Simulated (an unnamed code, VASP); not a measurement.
Two plane-wave programs on Si3Sn

Contents of INCAR:

```
SYSTEM = Si3Sn
PREC = Accurate
ENCUT = 520
EDIFF = 1E-6
ISMEAR = 0
SIGMA = 0.01
LREAL = .False.
LASPH = .True.
NELM = 100
ALGO = Normal
ISIF = 2
LWAVE = .False.
LCHARG = .False.
GGA = PE
NBANDS = 21
```

KPOINTS

```
regular mesh
0
Gamma
  6 6 6
  0 0 0
```

POSCAR

```
Si3Sn
1.0
    1.9942917176      1.1514048600      6.5455784109
   -1.9942917176      1.1514048600      6.5455784109
    0.0000000000     -2.3028097200      6.5455784109
Si Sn
3 1
Direct
    1.0062959830      0.0062959830      0.0062959830
    0.4929565799      0.4929565799      0.4929565799
    0.3753514301      0.3753514301      0.3753514301
    0.8753960070      0.8753960070      0.8753960070
```

Input for the unnamed code:

```yaml
crystal:
  lattice:
    - [1.9942917176, 1.15140486, 6.5455784109]
    - [-1.9942917176, 1.15140486, 6.5455784109]
    - [0.0, -2.30280972, 6.5455784109]
  atoms:
    - { symbol: Si, position: [1.006295983, 0.006295983, 0.006295983] }
    - { symbol: Si, position: [0.4929565799, 0.4929565799, 0.4929565799] }
    - { symbol: Si, position: [0.3753514301, 0.3753514301, 0.3753514301] }
    - { symbol: Sn, position: [0.875396007, 0.875396007, 0.875396007] }
kpoints:
  mp_grid: { grid: [6, 6, 6] }
hamiltonian:
  xc: pbe
scf:
  occupations: { method: fixed }
  n_extra_bands: 5
output:
  forces: true
  stress: true
  eigenvalues: true
```

Alike in both runs: task single point; functional PBE; k mesh 6 × 6 × 6; no spin polarisation.

```csv
,VASP,unnamed code
version,VASP 6.6.1,unnamed code
potentials or method,"VASP PAW PBE potentials, release 64 (Si, Sn_d)","plane waves, PAW"
plane-wave cutoff (eV),520,420
occupations,"gaussian, width 0.01 eV",fixed
valence electrons in the cell,26,26
```

|  | VASP | unnamed code | unnamed code less VASP |
| --- | --- | --- | --- |
| gap on the k mesh at the Fermi level (eV) | 0.14 | 0.14 | +0.001 |
| pressure (GPa) | 4.9 | 5.0 | +0.10 |
| rms of the force components (eV/Å) | 0.061 | 0.063 | +0.0026 |

Atom by atom the forces differ by 0.003 eV/Å (rms over components).

Cost of the runs:

|  | unnamed code | VASP |
| --- | --- | --- |
| wall time | 1.6 s | not given |
| run on | 2 threads | 1 core |
| processor | Intel Xeon 6975P-C (Granite Rapids) | Intel Xeon 8259CL |
| launch command | `dft run input.yaml --threads 2 --pin off --max-ram 2764MiB --backend cpu --events-out ev --progress --plain --runs-dir out` | `mpirun -np 1 vasp_std > vasp.out` |

Each run was timed once on a host shared with other jobs, which can slow it. A run may also have computed things that aren't shown. The unnamed code was a development build. These times show the scale of the cost.
